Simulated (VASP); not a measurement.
A run of VASP 6.6.1:

The input INCAR:

```
SYSTEM = SnTe
PREC = Accurate ; ENCUT = 500
EDIFF = 1E-6 ; ISMEAR = -1
SIGMA = 0.08 ; LREAL = .False.
LASPH = .True. ; NELM = 120
ALGO = Normal ; ISIF = 2
LWAVE = .False. ; LCHARG = .True.
LELF = .True. ; LVHAR = .True.
NBANDS = 17 ; GGA_COMPAT = .False.
```

File KPOINTS:

```
Automatic mesh
0
Gamma
  13 13 13
  0 0 0
```

The input POSCAR:

```
SnTe
1.0
    0.0000000000      2.5543598004      2.5543598004
    2.5543598004      0.0000000000      2.5543598004
    2.5543598004      2.5543598004      0.0000000000
Sn Te
1 1
Direct
    0.0000000000      0.0000000000      0.0000000000
    0.5000000000      0.5000000000      0.5000000000
```

Potentials or basis: VASP PAW LDA potentials, release 64 (Sn_d, Te).

Command:

```bash
$ cat potpaw_LDA.64/Sn_d/POTCAR potpaw_LDA.64/Te/POTCAR > POTCAR
$ mpirun -np 1 vasp_std > vasp.out
```

Hardware: 1 thread of Intel Xeon 8481C (shared host).

Q: How long does it take, and how much memory?

A: Run time: 43 s on 1 thread of Intel Xeon 8481C, on a shared host, peak memory 0.18 GiB. Counts: scf iterations 11, k points 84.
